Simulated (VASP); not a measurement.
# Al7N (P6/mmm) in VASP: notebook

Runs on Al7N. Level: PBE. Tasks: single point.

Program: VASP 6.6.1. These are calculated values, not measurements. Logs are shortened: lines on timing, memory, paths and dates and some standing lists are left out, and cuts for length are marked.

## (1) The cell of the first run

The structure is hexagonal, space group P6/mmm (No. 191). Conventional cell: a = 7.839 Å, b = 7.839 Å, c = 3.414 Å, α = 90.00°, β = 90.00°, γ = 120.00°. Al (site symmetry m2m) has 7 Al at 2.61 to 3.41 Å and 1 N at 2.61 Å within 3.5 Å. Al (site symmetry 6/mmm) has 2 N at 1.71 Å within 2.3 Å. N (site symmetry 6/mmm) has 2 Al at 1.71 Å within 2.3 Å.

The cell was generated, and may not be a known phase.

## (2) Single point, PBE

File INCAR:

```
SYSTEM = Al7N
  PREC = Accurate
  ENCUT = 600
  EDIFF = 1E-6
  ISMEAR = 0
  SIGMA = 0.2
  LREAL = .FALSE.
  LASPH = .TRUE.
  NELM = 120
  ALGO = Normal
  ISIF = 2
  LWAVE = .FALSE.
  LCHARG = .FALSE.
  GGA = PE
  NBANDS = 23
  GGA_COMPAT = .FALSE.
```

File KPOINTS:

```
Automatic mesh
0
G
  3 3 4
  0 0 0
```

File POSCAR:

```
Al7N
1.0
    7.8386132716      0.0000000039      0.0000000000
   -3.9193066392      6.7884382217      0.0000000000
    0.0000000000      0.0000000000      3.4143032295
Al N
7 1
Direct
    0.3328976180      0.0000000000      0.0000000000
    0.0000000000      0.3328976180      0.0000000000
    0.6671023820      0.6671023820      0.0000000000
    0.6671023820      0.0000000000      0.0000000000
    0.0000000000      0.6671023820      0.0000000000
    0.3328976180      0.3328976180      0.0000000000
    0.0000000000      0.0000000000      0.5000000000
    0.0000000000      0.0000000000      0.0000000000
```

Potentials or basis: VASP PAW PBE potentials, release 64 (Al, N).

Command:

```sh
> cat potpaw_PBE.64/Al/POTCAR potpaw_PBE.64/N/POTCAR > POTCAR
> mpirun -np 1 vasp_std > vasp.out
```

OUTCAR:

```text
SYSTEM = Al7N
   PREC = Accurate
   ENCUT = 600
   EDIFF = 1E-6
   ISMEAR = 0
   LREAL = .FALSE.
   LASPH = .TRUE.
   NELM = 120
   ISIF = 2
   GGA = PE

 ion  position               nearest neighbor table
   1  0.333  0.000  0.000-   5 2.61   6 2.61   4 2.62   7 3.12   7 3.12
   2  0.000  0.333  0.000-   4 2.61   6 2.61   5 2.62   7 3.12   7 3.12
   3  0.667  0.667  0.000-   5 2.61   4 2.61   6 2.62   7 3.12   7 3.12
   4  0.667  0.000  0.000-   2 2.61   3 2.61   1 2.62   7 3.12   7 3.12
   5  0.000  0.667  0.000-   1 2.61   3 2.61   2 2.62   7 3.12   7 3.12
   6  0.333  0.333  0.000-   2 2.61   1 2.61   3 2.62   7 3.12   7 3.12
   7  0.000  0.000  0.500-   8 1.71   8 1.71   3 3.12   3 3.12   6 3.12   6 3.12   1 3.12   4 3.12
                             4 3.12   1 3.12   2 3.12   5 3.12   2 3.12   5 3.12
   8  0.000  0.000  0.000-   7 1.71   7 1.71

  LATTYP: Found a hexagonal cell.
 ALAT       =     7.8386132716
 C/A-ratio  =     0.4355749048

  Lattice vectors:

 A1 = (   7.8386132716,   0.0000000039,   0.0000000000)
 A2 = (  -3.9193066392,   6.7884382217,   0.0000000000)
 A3 = (   0.0000000000,   0.0000000000,   3.4143032295)

Analysis of symmetry for initial positions (statically):
=====================================================================
 Subroutine PRICEL returns:
 Original cell was already a primitive cell.

 Routine SETGRP: Setting up the symmetry group for a
 hexagonal supercell.

 Subroutine GETGRP returns: Found 24 space group operations
 (whereof 24 operations were pure point group operations)
 out of a pool of 24 trial point group operations.

The static configuration has the point symmetry D_6h.

Analysis of symmetry for dynamics (positions and initial velocities):
=====================================================================
 Subroutine PRICEL returns:
 Original cell was already a primitive cell.

 Routine SETGRP: Setting up the symmetry group for a
 hexagonal supercell.

 Subroutine GETGRP returns: Found 24 space group operations
 (whereof 24 operations were pure point group operations)
 out of a pool of 24 trial point group operations.

The dynamic configuration has the point symmetry D_6h.

 Subroutine INISYM returns: Found 24 space group operations
 (whereof 24 operations are pure point group operations),
 and found     1 'primitive' translations

----------------------------------------------------------------------------------------

                                     Primitive cell

  volume of cell :     181.6817

  direct lattice vectors                    reciprocal lattice vectors
     7.838613272  0.000000004  0.000000000     0.127573585  0.073654644  0.000000000
    -3.919306639  6.788438222  0.000000000    -0.000000000  0.147309288  0.000000000
     0.000000000  0.000000000  3.414303230     0.000000000  0.000000000  0.292885527

  length of vectors
     7.838613272  7.838613272  3.414303230     0.147309288  0.147309288  0.292885527

  position of ions in fractional coordinates (direct lattice)
     0.332897618  0.000000000  0.000000000
     0.000000000  0.332897618  0.000000000
     0.667102382  0.667102382  0.000000000
     0.667102382  0.000000000  0.000000000
     0.000000000  0.667102382  0.000000000
     0.332897618  0.332897618  0.000000000
     0.000000000  0.000000000  0.500000000
     0.000000000  0.000000000  0.000000000

  ion indices of the primitive-cell ions
   primitive index   ion index
                 1           1
                 2           2
                 3           3
                 4           4
                 5           5
                 6           6
                 7           7
                 8           8

----------------------------------------------------------------------------------------

 KPOINTS: Automatic mesh

Automatic generation of k-mesh.
 Grid dimensions read from file:
 generate k-points for:    3    3    4

 Generating k-lattice:

  Cartesian coordinates                     Fractional coordinates (reciprocal lattice)
     0.042524528  0.024551548  0.000000000     0.333333333  0.000000000  0.000000000
    -0.000000000  0.049103096  0.000000000     0.000000000  0.333333333  0.000000000
     0.000000000  0.000000000  0.073221382     0.000000000  0.000000000  0.250000000

  Length of vectors
     0.049103096  0.049103096  0.073221382

  Shift w.r.t. Gamma in fractional coordinates (k-lattice)
     0.000000000  0.000000000  0.000000000

 Subroutine IBZKPT returns following result:
 ===========================================

 Found      9 irreducible k-points:

 Following reciprocal coordinates:
            Coordinates               Weight
  0.000000  0.000000  0.000000      1.000000
  0.333333  0.000000  0.000000      6.000000
  0.333333  0.333333  0.000000      2.000000
  0.000000  0.000000  0.250000      2.000000
  0.333333  0.000000  0.250000     12.000000
  0.333333  0.333333  0.250000      4.000000
  0.000000  0.000000  0.500000      1.000000
  0.333333  0.000000  0.500000      6.000000
  0.333333  0.333333  0.500000      2.000000
   k-points           NKPTS =      9   k-points in BZ     NKDIM =      9   number of bands    NBANDS=     23
   number of dos      NEDOS =    301   number of ions     NIONS =      8
   total plane-waves  NPLWV = 114688
   dimension x,y,z NGX =    64 NGY =   64 NGZ =   28
   dimension x,y,z NGXF=   128 NGYF=  128 NGZF=   56
   ions per type =               7   1
   NGX,Y,Z   is equivalent  to a cutoff of  13.57, 13.57, 13.63 a.u.
   NGXF,Y,Z  is equivalent  to a cutoff of  27.15, 27.15, 27.27 a.u.
 SYSTEM =  Al7N
   PREC   = accura    normal or accurate (medium, high low for compatibility)
   ISTART =      0    job   : 0-new  1-cont  2-samecut
   ICHARG =      2    charge: 1-file 2-atom 10-const
   ISPIN  =      1    spin polarized calculation?
   LNONCOLLINEAR =      F non collinear calculations
   LSORBIT =      F    spin-orbit coupling
   LASPH  =      T    aspherical Exc in radial PAW
   ENCUT  =  600.0 eV  44.10 Ry    6.64 a.u.  15.66 15.66  6.82*2*pi/ulx,y,z
   NELM   =    120;   NELMIN=  2; NELMDL= -5     # of ELM steps
   EDIFF  = 0.1E-05   stopping-criterion for ELM
   LREAL  =      F    real-space projection
   EDIFFG = 0.1E-04   stopping-criterion for IOM
   NSW    =      0    number of steps for IOM
   IBRION =     -1    ionic relax: 0-MD 1-quasi-New 2-CG
   NFREE  =      0    steps in history (QN), initial steepest desc. (CG)
   ISIF   =      2    stress and relaxation
   ISYM   =      2    0-nonsym 1-usesym 2-fastsym
   POTIM  = 0.5000    time-step for ionic-motion
   TEBEG  =    0.0;   TEEND  =   0.0 temperature during run
   PSTRESS=    0.0 pullay stress
   NELECT =      26.0000    total number of electrons
   NUPDOWN=      -1.0000    fix difference up-down
   EMIN   =  10.00;   EMAX   =-10.00  energy-range for DOS
   EFERMI =   0.00;   METHOD = LEGACY
   ISMEAR =     0;   SIGMA  =   0.20  broadening in eV -4-tet -1-fermi 0-gaus
   EFERMI_NEDOS =   21; number of points for ismear=-14 and -15
   IALGO  =     38    algorithm
   IMIX   =      4    mixing-type and parameters
     AMIX     =   0.40;   BMIX     =  1.00
     AMIX_MAG =   1.60;   BMIX_MAG =  1.00
  volume/ion in A,a.u.               =      22.71       153.26
  Fermi-wavevector in a.u.,A,eV,Ry     =   0.856306  1.618183  9.976603  0.733260
  Thomas-Fermi vector in A             =   1.973187
   LORBIT       =      0    0 simple, 1 ext, 2 COOP (PROOUT), +10 PAW based schemes
   GGA     = PE    functional components
   LHFCALC =     F    Hartree Fock is set to
   AEXX    =    0.0000 exact exchange contribution
   IVDW    =     0    specifies the selected vdW correction
   LEPSILON=     F    determine dielectric tensor
   LRPA    =     F    only Hartree local field effects (RPA)
 non-spin polarized calculation
 Gauss-broadening in eV      SIGMA  =   0.20
  energy-cutoff  :      600.00
  volume of cell :      181.68
 maximum number of plane-waves:      6122
 NGX is ok and might be reduce to    64

 number of electron      25.9999999 magnetization

 Free energy of the ion-electron system (eV)
  ---------------------------------------------------
  ext. energy  EPLUGINS =         0.00000000
  ---------------------------------------------------
  free energy    TOTEN  =       -29.92894841 eV

  energy without entropy =      -29.86856638  energy(sigma->0) =      -29.89875739

 E-fermi :   4.0164     XC(G=0):  -8.5437

 val. band max:        3.8702171507   @ k =   0.0000   0.0000   0.2500
 cond. band min:       4.0528344546   @ k =   0.3333   0.0000   0.5000
 fundamental gap:      0.1826173038
 Fermi energy:         4.0163913635

 k-point     1 :       0.0000    0.0000    0.0000
  band No.  band energies     occupation
      1     -12.2878      2.00000
      2      -3.5565      2.00000
      3      -3.4455      2.00000
      4      -3.4455      2.00000
      5      -1.5990      2.00000
      6      -1.4515      2.00000
[... 15 lines left out ...]
     22       8.9196      0.00000
     23       8.9196      0.00000

 k-point     2 :       0.3333    0.0000    0.0000
  band No.  band energies     occupation
      1     -12.2868      2.00000
      2      -3.9634      2.00000
      3      -3.5832      2.00000
      4      -2.9301      2.00000
      5      -1.5988      2.00000
      6      -1.2393      2.00000
[... 15 lines left out ...]
     22       8.6439      0.00000
     23       9.0735      0.00000

 k-point     3 :       0.3333    0.3333    0.0000
  band No.  band energies     occupation
      1     -12.2862      2.00000
      2      -3.8930      2.00000
      3      -3.8930      2.00000
      4      -2.5798      2.00000
      5      -1.5987      2.00000
      6      -1.0034      2.00000
[... 15 lines left out ...]
     22       8.8882      0.00000
     23       9.5856      0.00000
[... 105 lines left out ...]
 k-point     8 :       0.3333    0.0000    0.5000
  band No.  band energies     occupation
      1     -11.6589      2.00000
      2      -4.1947      2.00000
      3      -2.3589      2.00000
      4      -2.1237      2.00000
      5      -0.9701      2.00000
      6       0.4194      2.00000
[... 15 lines left out ...]
     22       7.7986      0.00000
     23       7.8990      0.00000

 k-point     9 :       0.3333    0.3333    0.5000
  band No.  band energies     occupation
      1     -11.6586      2.00000
      2      -4.1914      2.00000
      3      -2.3236      2.00000
      4      -2.3236      2.00000
      5      -0.4776      2.00000
      6       0.4280      2.00000
[... 15 lines left out ...]
     22       7.6242      0.00000
     23       7.6242      0.00000

------------------------ aborting loop because EDIFF is reached ----------------------------------------

  FORCE on cell =-STRESS in cart. coord.  units (eV):
  Direction    XX          YY          ZZ          XY          YZ          ZX
  --------------------------------------------------------------------------------------
  -------------------------------------------------------------------------------------
  Total        0.6325132      0.6325132      0.2843719     -0.0000000      0.0000000      0.0000000
  in kB        5.5778778      5.5778778      2.5077607     -0.0000000      0.0000000      0.0000000
  external PRESSURE =       4.5545054 kB  Pullay stress =       0.0000000 kB

 VOLUME and BASIS-vectors are now :
 -----------------------------------------------------------------------------
  energy-cutoff  :      600.00
  volume of cell :      181.68
      direct lattice vectors                 reciprocal lattice vectors
     7.838613272  0.000000004  0.000000000     0.127573585  0.073654644  0.000000000
    -3.919306639  6.788438222  0.000000000    -0.000000000  0.147309288  0.000000000
     0.000000000  0.000000000  3.414303230     0.000000000  0.000000000  0.292885527

 POSITION                                       TOTAL-FORCE (eV/Angst)
 -----------------------------------------------------------------------------------
      2.60946      0.00000      0.00000         0.011404      0.000000      0.000000
     -1.30473      2.25985      0.00000        -0.005702      0.009876      0.000000
      2.61458      4.52858      0.00000        -0.005702     -0.009876     -0.000000
      5.22916      0.00000      0.00000        -0.011404     -0.000000      0.000000
     -2.61458      4.52858      0.00000         0.005702     -0.009876      0.000000
      1.30473      2.25985      0.00000         0.005702      0.009876     -0.000000
      0.00000      0.00000      1.70715        -0.000000      0.000000      0.000000
      0.00000      0.00000      0.00000        -0.000000      0.000000      0.000000
 -----------------------------------------------------------------------------------
    total drift:                               -0.000000     -0.000000      0.000000

  FREE ENERGIE OF THE ION-ELECTRON SYSTEM (eV)
  ---------------------------------------------------
  free  energy   TOTEN  =       -29.9289484101 eV

  energy  without entropy=      -29.8685663781  energy(sigma->0) =      -29.89875739
```

Run time: 88 s. Hardware: 1 thread of Intel Xeon 8481C, shared host; peak memory 0.34 GiB.

What came out:

```
Free energy            : -29.9289 eV
Pressure               : 0.5 GPa
Largest force          : 0.011 eV/Å
Band gap on the k mesh : zero (bands 13 and 14 overlap by 1.19 eV)
```

Forces in eV/Å, atoms in the order of the input:
```
Al   0.011  0.000  0.000
Al  -0.006  0.010  0.000
Al  -0.006 -0.010  0.000
Al  -0.011  0.000  0.000
Al   0.006 -0.010  0.000
Al   0.006  0.010  0.000
Al   0.000  0.000  0.000
N    0.000  0.000  0.000
```

Caveat: the k points lie up to 0.46 Å⁻¹ apart, too coarse for converged energies and pressures of a metal.

## (3) Single point, PBE

This run uses another cell than the first one, of 20.88 Å³/atom.

File INCAR:

```
SYSTEM = Al7N
PREC = Accurate
ENCUT = 600
EDIFF = 1E-6
ISMEAR = 0
SIGMA = 0.2
LREAL = .FALSE.
LASPH = .TRUE.
NELM = 120
ALGO = Normal
ISIF = 2
LWAVE = .FALSE.
LCHARG = .FALSE.
GGA = PE
NBANDS = 23
GGA_COMPAT = .FALSE.
```

File KPOINTS:

```
regular mesh
0
G
  3 3 4
  0 0 0
```

File POSCAR:

```
Al7N
1.0
    7.4355951233      0.0000000000      0.0000000000
   -3.7177975617      6.4394142690      0.0000000000
    0.0000000000      0.0000000000      3.4893523460
Al N
7 1
Direct
    0.7874815338      0.5749630675      0.5000000000
    0.4250369325      0.2125184662      0.5000000000
    0.7874815338      0.2125184662      0.5000000000
    0.2125184662      0.4250369325      0.5000000000
    0.5749630675      0.7874815338      0.5000000000
    0.2125184662      0.7874815338      0.5000000000
    0.0000000000      0.0000000000      0.5000000000
    0.0000000000      0.0000000000      0.0000000000
```

Potentials or basis: VASP PAW PBE potentials, release 64 (Al, N).

Command:

```sh
> cat potpaw_PBE.64/Al/POTCAR potpaw_PBE.64/N/POTCAR > POTCAR
> mpirun -np 1 vasp_std > vasp.out
```

Wall time 1.7 min (1 thread of Intel Xeon 8481C, shared host); peak memory 0.3 GiB.

Results (log left out):

```
Free energy            : -30.1453 eV
Pressure               : -0.1 GPa
Largest force          : 0.005 eV/Å
Band gap on the k mesh : zero (bands 13 and 14 overlap by 2.16 eV)
```

Forces on the atoms (eV/Å):
```
Al   0.000 -0.005  0.000
Al   0.004  0.002  0.000
Al  -0.004  0.002  0.000
Al   0.000  0.005  0.000
Al  -0.004 -0.002  0.000
Al   0.004 -0.002  0.000
Al   0.000  0.000  0.000
N    0.000  0.000  0.000
```

Stress tensor (GPa, compression positive):
```
-0.05  0.00  0.00
 0.00 -0.05  0.00
 0.00  0.00 -0.20
```

Levels at points of the mesh, in eV from the Fermi level:
```csv
k point,band 10,band 11,band 12,band 13,band 14,band 15,band 16,band 17
"(0.00, 0.00, 0.00)",-1.01,-1.01,1.06,2.03,2.03,2.25,2.25,2.65
"(0.00, 0.00, 0.50)",-2.67,-2.67,-0.72,-0.68,0.18,0.18,1.41,1.41
```

Caveat: the k points lie up to 0.45 Å⁻¹ apart, too coarse for converged energies and pressures of a metal.

The gap in the log of VASP goes by the Fermi energy; the results here count the filled bands.